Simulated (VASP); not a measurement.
Set up this calculation in VASP 6.6.1, as the native input.

```yaml
Task: single point
Functional: PBE
Potentials_or_basis: VASP PAW PBE potentials, release 64 (Al, N)
Cutoff: 600 eV
k_mesh: 10 × 10 × 6
Occupations: fermi-dirac, width 0.01 eV
Spin: no spin polarisation
Dipole_correction: no
Further_INCAR_settings: ALGO = Normal; EDIFF = 1e-06; NBANDS = 16
```

The structure of AlN lies in POSCAR:

```
AlN
1.0
    3.1297569564      0.0000000289      0.0000000000
   -1.5648785032      2.7104490175      0.0000000000
    0.0000000000      0.0000000000      5.0174032965
Al N
2 2
Direct
    0.6671045717      0.3329325196      0.5000248651
    0.3329325188      0.6671045717      1.0000248649
    0.6639229735      0.3360399342      0.8799751345
    0.3360399335      0.6639229735      0.3799751347
```

One way to write it, as run:

INCAR

```
PREC = Accurate
ENCUT = 600
EDIFF = 1E-6
ISMEAR = -1
SIGMA = 0.01
LREAL = F
LASPH = T
NELM = 120
ALGO = Normal
ISIF = 2
LWAVE = F
LCHARG = F
GGA = PE
NBANDS = 16
GGA_COMPAT = F
```

KPOINTS

```
regular mesh
0
Gamma
  10 10 6
```

Potentials or basis: VASP PAW PBE potentials, release 64 (Al, N).

Command:

```console
$ cat potpaw_PBE.64/Al/POTCAR potpaw_PBE.64/N/POTCAR > POTCAR
$ mpirun -np 1 vasp_std > vasp.out
```

Results of the run:

The pressure is -0.2 GPa and the largest force is 0.228 eV/Å. The band gap on the k mesh is 4.07 eV.

Run time: 3.7 min on 1 thread of AMD EPYC 7571 (shared host), peak memory 0.23 GiB.
